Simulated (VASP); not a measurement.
**V: relaxation of cell and atoms with PBE**

Crystal: V.

```
V
1.0
    -1.51200    1.51200    1.51200
     1.51200   -1.51200    1.51200
     1.51200    1.51200   -1.51200
V
1
Cartesian
  0.0000 0.0000 0.0000
```

| Item | Value |
| --- | --- |
| Program | VASP 6.6.1 |
| Task | relaxation of cell and atoms |
| Functional | PBE |
| Potentials or basis | VASP PAW PBE potentials, release 64 (V_sv) |
| Cutoff | 500 eV |
| k mesh | 15 × 15 × 15 |
| Occupations | fermi-dirac, width 0.1 eV |
| Spin | no spin polarisation |
| Dipole correction | no |
| Further INCAR settings | ALGO = Normal; EDIFF = 1e-07; IBRION = 2; EDIFFG = -0.01; NSW = 80; ISIF = 3 |

```json
{"Relaxed volume": "13.49 Å³/atom", "Relaxed cell": "a = 2.597 Å, b = 2.597 Å, c = 2.597 Å, α = 109.47°, β = 109.47°, γ = 109.47°", "Space group after relaxing (to 0.1 Å)": "Im-3m (No. 229)", "Energy gained by relaxing": "4.7 meV/atom", "Ionic steps": "3", "Pressure after relaxing": "0.0 GPa", "Band gap on the k mesh": "zero (an odd number of electrons rules out a gap without spin polarisation)"}
```

The path:
```csv
step,energy change (eV),largest force (eV/Å),pressure (GPa),volume (Å³)
1,0.0000,0.0000,-4.32,13.83
2,0.0022,0.0000,5.74,13.09
3,-0.0047,0.0000,-0.02,13.49
```

Final structure:
```cif
data_structure
_symmetry_space_group_name_H-M 'P 1'
_symmetry_Int_Tables_number 1
_cell_length_a 2.5975
_cell_length_b 2.5975
_cell_length_c 2.5975
_cell_angle_alpha 109.471
_cell_angle_beta 109.471
_cell_angle_gamma 109.471
_cell_volume 13.49
loop_
_atom_site_label
_atom_site_type_symbol
_atom_site_fract_x
_atom_site_fract_y
_atom_site_fract_z
_atom_site_occupancy
V1 V 0.00000 0.00000 0.00000 1
```

Levels at points of the mesh, in eV from the Fermi level:
| k point | band 2 | band 3 | band 4 | band 5 | band 6 | band 7 | band 8 | band 9 | band 10 |
| --- | --- | --- | --- | --- | --- | --- | --- | --- | --- |
| (0.00, 0.00, 0.00) | -37.04 | -37.04 | -37.04 | -6.61 | 0.39 | 0.39 | 0.39 | 2.40 | 2.40 |

Wall time 40 s on 1 thread of Intel Xeon 8481C, on a shared host, peak memory 0.14 GiB.
